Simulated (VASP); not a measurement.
# ZnO in VASP: notebook

The runs below take ZnO through single point, with PBE+D3(BJ).

Program: VASP 6.6.1. These are calculated values, not measurements. Logs are shortened: lines on timing, memory, paths and dates and some standing lists are left out, and cuts for length are marked.

## 1. The cell of the first run

The cell holds a slab with vacuum, 4 atoms: a = 3.271 Å, b = 3.271 Å, c = 17.500 Å, α = 90.00°, β = 90.00°, γ = 120.00°.

## 2. Single point, PBE+D3(BJ) (layers slid over each other)

INCAR

```
PREC     = Accurate       # precision mode
ENCUT    = 520            # plane-wave cutoff, eV
EDIFF    = 1E-6           # SCF threshold, eV
ISMEAR   = 0              # smearing method
SIGMA    = 0.05           # smearing width, eV
LREAL    = False          # projectors in reciprocal space
LASPH    = True           # aspherical terms in the spheres
NELM     = 120            # most SCF steps
ALGO     = Normal         # electronic algorithm
ISIF     = 2              # what is computed and relaxed
LWAVE    = False          # write WAVECAR
LCHARG   = False          # write CHGCAR
LDIPOL   = True         
IDIPOL   = 3            
DIPOL    = 0.5 0.5 0.380
GGA      = PE             # functional
IVDW     = 12             # dispersion correction
NBANDS   = 26             # bands
GGA_COMPAT= False        
NELMDL   = -8
```

KPOINTS

```
Automatic mesh
0
Gamma
  9 9 1
```

POSCAR

```
ZnO
1.0
    3.2707358126      0.0000000000      0.0000000000
   -1.6353679063      2.8325403027      0.0000000000
    0.0000000000      0.0000000000     17.5000000000
Zn O
2 2
Direct
    0.3333333333      0.6666666667      0.2571428571
    1.0000000000      0.0000000000      0.5028571429
    0.6666666667      0.3333333333      0.2571428571
    1.3333333333     -0.3333333333      0.5028571429
```

Potentials or basis: VASP PAW PBE potentials, release 64 (Zn, O).

Run with:

```sh
$ cat potpaw_PBE.64/Zn/POTCAR potpaw_PBE.64/O/POTCAR > POTCAR
$ mpirun -np 1 vasp_std > vasp.out
```

OUTCAR:

```text
PREC = Accurate
   ENCUT = 520
   EDIFF = 1E-6
   ISMEAR = 0
   LREAL = False
   LASPH = True
   NELM = 120
   ISIF = 2
   GGA = PE
   IVDW = 12
   NELMDL = -8
 IVDW          = 12

 ion  position               nearest neighbor table
   1  0.333  0.667  0.257-   3 1.89   3 1.89   3 1.89
   2  0.000  0.000  0.503-   4 1.89   4 1.89   4 1.89
   3  0.667  0.333  0.257-   1 1.89   1 1.89   1 1.89
   4  0.333  0.667  0.503-   2 1.89   2 1.89   2 1.89

  LATTYP: Found a hexagonal cell.
 ALAT       =     3.2707358126
 C/A-ratio  =     5.3504779972

  Lattice vectors:

 A1 = (   3.2707358126,   0.0000000000,   0.0000000000)
 A2 = (  -1.6353679063,   2.8325403027,   0.0000000000)
 A3 = (   0.0000000000,   0.0000000000,  17.5000000000)

Analysis of symmetry for initial positions (statically):
=====================================================================
 Subroutine PRICEL returns:
 Original cell was already a primitive cell.

 Routine SETGRP: Setting up the symmetry group for a
 hexagonal supercell.

 Subroutine GETGRP returns: Found  6 space group operations
 (whereof  6 operations were pure point group operations)
 out of a pool of 24 trial point group operations.

The static configuration has the point symmetry C_3v.

Analysis of symmetry for dynamics (positions and initial velocities):
=====================================================================
 Subroutine PRICEL returns:
 Original cell was already a primitive cell.

 Routine SETGRP: Setting up the symmetry group for a
 hexagonal supercell.

 Subroutine GETGRP returns: Found  6 space group operations
 (whereof  6 operations were pure point group operations)
 out of a pool of 24 trial point group operations.

The dynamic configuration has the point symmetry C_3v.

 Subroutine INISYM returns: Found  6 space group operations
 (whereof  6 operations are pure point group operations),
 and found     1 'primitive' translations

----------------------------------------------------------------------------------------

                                     Primitive cell

  volume of cell :     162.1286

  direct lattice vectors                    reciprocal lattice vectors
     3.270735813  0.000000000  0.000000000     0.305741600  0.176519995  0.000000000
    -1.635367906  2.832540303  0.000000000     0.000000000  0.353039990  0.000000000
     0.000000000  0.000000000 17.500000000     0.000000000  0.000000000  0.057142857

  length of vectors
     3.270735813  3.270735813 17.500000000     0.353039990  0.353039990  0.057142857

  position of ions in fractional coordinates (direct lattice)
     0.333333333  0.666666667  0.257142857
[... 77 lines left out ...]
   POTIM  = 0.5000    time-step for ionic-motion
   TEBEG  =    0.0;   TEEND  =   0.0 temperature during run
   PSTRESS=    0.0 pullay stress
   NELECT =      36.0000    total number of electrons
   NUPDOWN=      -1.0000    fix difference up-down
   EMIN   =  10.00;   EMAX   =-10.00  energy-range for DOS
   EFERMI =   0.00;   METHOD = LEGACY
   ISMEAR =     0;   SIGMA  =   0.05  broadening in eV -4-tet -1-fermi 0-gaus
   EFERMI_NEDOS =   21; number of points for ismear=-14 and -15
   IALGO  =     38    algorithm
   IMIX   =      4    mixing-type and parameters
     AMIX     =   0.40;   BMIX     =  1.00
     AMIX_MAG =   1.60;   BMIX_MAG =  1.00
  volume/ion in A,a.u.               =      40.53       273.52
  Fermi-wavevector in a.u.,A,eV,Ry     =   0.991340  1.873360 13.371183  0.982754
  Thomas-Fermi vector in A             =   2.123074
   LORBIT       =      0    0 simple, 1 ext, 2 COOP (PROOUT), +10 PAW based schemes
   GGA     = PE    functional components
   LHFCALC =     F    Hartree Fock is set to
   AEXX    =    0.0000 exact exchange contribution
   IVDW    =    12    specifies the selected vdW correction
   LEPSILON=     F    determine dielectric tensor
   LRPA    =     F    only Hartree local field effects (RPA)
 non-spin polarized calculation
 Gauss-broadening in eV      SIGMA  =   0.05
  energy-cutoff  :      520.00
  volume of cell :      162.13
 maximum number of plane-waves:      4398
   NGX = 13   NGY = 13   NGZ = 65

 number of electron      36.0000052 magnetization

 dipolmoment           0.000000      0.000000     -0.001463 electrons x Angstroem

 Free energy of the ion-electron system (eV)
  ---------------------------------------------------
  ext. energy  EPLUGINS =         0.00000000
  ---------------------------------------------------
  free energy    TOTEN  =       -16.96750638 eV

  energy without entropy =      -16.96750638  energy(sigma->0) =      -16.96750638

 E-fermi :  -3.0172     XC(G=0):  -4.2251

 val. band max:       -3.3001687024   @ k =   0.0000   0.0000   0.0000
 cond. band min:      -1.9446093956   @ k =   0.0000   0.0000   0.0000
 fundamental gap:      1.3555593068
 Fermi energy:        -3.0172091505

 k-point     1 :       0.0000    0.0000    0.0000
  band No.  band energies     occupation
      1     -20.8732      2.00000
      2     -20.8448      2.00000
      3      -9.5068      2.00000
      4      -9.5068      2.00000
      5      -9.4800      2.00000
      6      -9.4800      2.00000
[... 337 lines left out ...]
     25       6.1319      0.00000
     26       6.9092      0.00000

------------------------ aborting loop because EDIFF is reached ----------------------------------------

 vacuum level on the upper side and lower side of the slab       (xc-potential included)        -0.111        -0.086

 Edisp (eV)   -0.40923

 E8    (eV) :    -0.1579

  FORCE on cell =-STRESS in cart. coord.  units (eV):
  Direction    XX          YY          ZZ          XY          YZ          ZX
  --------------------------------------------------------------------------------------
  -------------------------------------------------------------------------------------
  Total       0.47492     0.47492    -0.39310    -0.00000     0.00000    -0.00000
  in kB       4.69323     4.69323    -3.88468    -0.00000     0.00000    -0.00000
  external pressure =        1.83 kB  Pullay stress =        0.00 kB

 VOLUME and BASIS-vectors are now :
 -----------------------------------------------------------------------------
  energy-cutoff  :      520.00
  volume of cell :      162.13
      direct lattice vectors                 reciprocal lattice vectors
     3.270735813  0.000000000  0.000000000     0.305741600  0.176519995  0.000000000
    -1.635367906  2.832540303  0.000000000     0.000000000  0.353039990  0.000000000
     0.000000000  0.000000000 17.500000000     0.000000000  0.000000000  0.057142857

 POSITION                                       TOTAL-FORCE (eV/Angst)
 -----------------------------------------------------------------------------------
     -0.00000      1.88836      4.50000         0.000000     -0.000000      0.068786
      0.00000      0.00000      8.80000         0.000000     -0.000000     -0.062213
      1.63537      0.94418      4.50000        -0.000000      0.000000      0.010134
     -0.00000      1.88836      8.80000         0.000000      0.000000     -0.016707
 -----------------------------------------------------------------------------------
    total drift:                                0.000010     -0.000006      0.002118

  FREE ENERGIE OF THE ION-ELECTRON SYSTEM (eV)
  ---------------------------------------------------
  free  energy   TOTEN  =       -17.3767330490 eV

  energy  without entropy=      -17.3767330490  energy(sigma->0) =      -17.37673305

 vacuum level on the upper side and lower side of the slab         1.758         1.785
```

stdout:

```text
POSCAR found type information on POSCAR ZnO
 POSCAR found :  2 types and       4 ions
 scaLAPACK will be used
 LDA part: xc-table for (Slater+PW92), standard interpolation
 POSCAR, INCAR and KPOINTS ok, starting setup
 FFT: planning ... GRIDC
 FFT: planning ... GRID_SOFT
 FFT: planning ... GRID
 WAVECAR not read
 entering main loop
```

It took 2.3 min on 1 thread of Intel Xeon 8259CL, shared host; peak memory 0.29 GiB.

What came out:

```
Free energy                : -17.3767 eV
Largest force              : 0.069 eV/Å
Band gap on the k mesh     : 1.36 eV
Dispersion energy per atom : -0.102 eV
```

Forces on the atoms (eV/Å):
```
Zn   0.000  0.000  0.069
Zn   0.000  0.000 -0.062
O    0.000  0.000  0.010
O    0.000  0.000 -0.017
```

Caveat: the cell differs from its parent crystal (layers slid over each other).

## 3. Single point, PBE+D3(BJ) (layers slid over each other)

INCAR

```
SYSTEM = ZnO
PREC = Accurate ; ENCUT = 520
EDIFF = 1E-6 ; ISMEAR = 0
SIGMA = 0.05 ; LREAL = .FALSE.
LASPH = .TRUE. ; NELM = 120
ALGO = Normal ; ISIF = 2
LWAVE = .FALSE. ; LCHARG = .FALSE.
LDIPOL = .TRUE. ; IDIPOL = 3
DIPOL = 0.5 0.5 0.409 ; GGA = PE
IVDW = 12 ; NBANDS = 26
GGA_COMPAT = .FALSE. ; NELMDL = -8
```

KPOINTS

```
Automatic mesh
0
G
  9 9 1
  0 0 0
```

POSCAR

```
ZnO
1.0
    3.2707358126      0.0000000000      0.0000000000
   -1.6353679063      2.8325403027      0.0000000000
    0.0000000000      0.0000000000     17.5000000000
Zn O
2 2
Direct
    0.3333333333      0.6666666667      0.2571428571
    1.0000000000      0.0000000000      0.5600000000
    0.6666666667      0.3333333333      0.2571428571
    1.3333333333     -0.3333333333      0.5600000000
```

Potentials or basis: VASP PAW PBE potentials, release 64 (Zn, O).

Run with:

```sh
$ cat potpaw_PBE.64/Zn/POTCAR potpaw_PBE.64/O/POTCAR > POTCAR
$ mpirun -np 1 vasp_std > vasp.out
```

OUTCAR:

```text
SYSTEM = ZnO
   PREC = Accurate
   ENCUT = 520
   EDIFF = 1E-6
   ISMEAR = 0
   LREAL = .FALSE.
   LASPH = .TRUE.
   NELM = 120
   ISIF = 2
   GGA = PE
   IVDW = 12
   NELMDL = -8
 IVDW          = 12

 ion  position               nearest neighbor table
   1  0.333  0.667  0.257-   3 1.89   3 1.89   3 1.89
   2  0.000  0.000  0.560-   4 1.89   4 1.89   4 1.89
   3  0.667  0.333  0.257-   1 1.89   1 1.89   1 1.89
   4  0.333  0.667  0.560-   2 1.89   2 1.89   2 1.89

[... 541 lines left out ...]
  Direction    XX          YY          ZZ          XY          YZ          ZX
  --------------------------------------------------------------------------------------
  -------------------------------------------------------------------------------------
  Total       0.48192     0.48192    -0.22776     0.00000     0.00000     0.00000
  in kB       4.76238     4.76238    -2.25075     0.00000     0.00000     0.00000
  external pressure =        2.42 kB  Pullay stress =        0.00 kB

 VOLUME and BASIS-vectors are now :
 -----------------------------------------------------------------------------
  energy-cutoff  :      520.00
  volume of cell :      162.13
      direct lattice vectors                 reciprocal lattice vectors
     3.270735813  0.000000000  0.000000000     0.305741600  0.176519995  0.000000000
    -1.635367906  2.832540303  0.000000000     0.000000000  0.353039990  0.000000000
     0.000000000  0.000000000 17.500000000     0.000000000  0.000000000  0.057142857

 POSITION                                       TOTAL-FORCE (eV/Angst)
 -----------------------------------------------------------------------------------
     -0.00000      1.88836      4.50000        -0.000000      0.000000      0.026740
      0.00000      0.00000      9.80000        -0.000000      0.000000     -0.024699
      1.63537      0.94418      4.50000        -0.000000      0.000000      0.004310
     -0.00000      1.88836      9.80000         0.000000     -0.000000     -0.006352
 -----------------------------------------------------------------------------------
    total drift:                                0.000010     -0.000006      0.002106

  FREE ENERGIE OF THE ION-ELECTRON SYSTEM (eV)
  ---------------------------------------------------
  free  energy   TOTEN  =       -17.3239328309 eV

  energy  without entropy=      -17.3239328309  energy(sigma->0) =      -17.32393283

 vacuum level on the upper side and lower side of the slab         1.772         1.800
```

OSZICAR:

```text
N       E                     dE             d eps       ncg     rms          rms(c)
DAV:   1     0.283714916003E+03    0.28371E+03   -0.16475E+04   624   0.134E+03
DAV:   2     0.223814967072E+02   -0.26133E+03   -0.24615E+03   720   0.319E+02
DAV:   3    -0.200959677000E+02   -0.42477E+02   -0.42083E+02   704   0.134E+02
[... 16 lines left out ...]
DAV:  20    -0.169584846324E+02   -0.91767E-04   -0.27513E-05   686   0.388E-02    0.653E-03
DAV:  21    -0.169585119327E+02   -0.27300E-04   -0.18206E-06   532   0.957E-03    0.287E-03
DAV:  22    -0.169585243800E+02   -0.12447E-04   -0.73994E-07   512   0.748E-03    0.662E-04
DAV:  23    -0.169585276235E+02   -0.32435E-05   -0.29602E-07   498   0.667E-03    0.622E-04
DAV:  24    -0.169585283820E+02   -0.75852E-06   -0.68485E-08   496   0.500E-03
   1 F= -.17323933E+02 E0= -.17323933E+02  d E =-.471259E-17
```

Wall time 2.4 min (1 thread of Intel Xeon 8259CL, shared host); peak memory 0.29 GiB.

What came out:

```yaml
Free_energy: -17.3239 eV
Largest_force: 0.027 eV/Å
Band_gap_on_the_k_mesh: 1.49 eV
Dispersion_energy_per_atom: -0.091 eV
```

Forces in eV/Å, atoms in the order of the input:
```
Zn   0.000  0.000  0.027
Zn   0.000  0.000 -0.025
O    0.000  0.000  0.004
O    0.000  0.000 -0.006
```

Levels at points of the mesh, in eV from the valence-band top:
| k point | band 16 | band 17 | band 18 | band 19 | band 20 | band 21 |
| --- | --- | --- | --- | --- | --- | --- |
| (0.00, 0.00, 0.00) | 0.00 | 0.00 | 0.00 | 1.49 | 1.85 | 4.31 |

Caveat: the cell differs from its parent crystal (layers slid over each other).
